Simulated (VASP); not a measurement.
Wanted: the native input for a VASP 6.6.1 run.

| Item | Value |
| --- | --- |
| Task | single point |
| Functional | PBE |
| Potentials or basis | VASP PAW PBE potentials, release 64 (W_sv, O, Te) |
| Cutoff | 520 eV |
| k mesh | 12 × 12 × 1 |
| Occupations | fermi-dirac, width 0.02 eV |
| Spin | no spin polarisation |
| Dipole correction | yes |
| Further INCAR settings | ALGO = Normal; EDIFF = 1e-07; NBANDS = 20 |

The structure of TeWO lies in POSCAR:

```
TeWO
1.0
    3.1873654155      0.0000000000      0.0000000000
   -1.5936827077      2.7603394210      0.0000000000
    0.0000000000      0.0000000000     30.6454919224
W O Te
1 1 1
Direct
    0.3333333333      0.6666666667      0.3034990449
    0.6666666667      0.3333333333      0.3384928180
    0.6666666667      0.3333333333      0.2390512631
```

One way to write it, as run:

INCAR

```
SYSTEM = TeWO
PREC = Accurate ; ENCUT = 520
EDIFF = 1E-7 ; ISMEAR = -1
SIGMA = 0.02 ; LREAL = .FALSE.
LASPH = .TRUE. ; NELM = 60
ALGO = Normal ; ISIF = 2
LWAVE = .FALSE. ; LCHARG = .FALSE.
LDIPOL = .TRUE. ; IDIPOL = 3
DIPOL = 0.5 0.5 0.294 ; GGA = PE
NBANDS = 20
```

KPOINTS

```
regular mesh
0
G
  12 12 1
  0 0 0
```

Potentials or basis: VASP PAW PBE potentials, release 64 (W_sv, O, Te).

Launch:

```console
$ cat potpaw_PBE.64/W_sv/POTCAR potpaw_PBE.64/O/POTCAR potpaw_PBE.64/Te/POTCAR > POTCAR
$ mpirun -np 1 vasp_std > vasp.out
```

Results of the run:

The largest force is 0.091 eV/Å and the band gap on the k mesh is 0.70 eV (least direct gap 1.64 eV).

Caveat: spin-orbit coupling is left out, which moves the levels of the heavy elements.

It took 110 s on 1 thread of Intel(R) Xeon(R) 6975P-C (Granite Rapids), with other jobs on the host, peak memory 0.44 GiB.
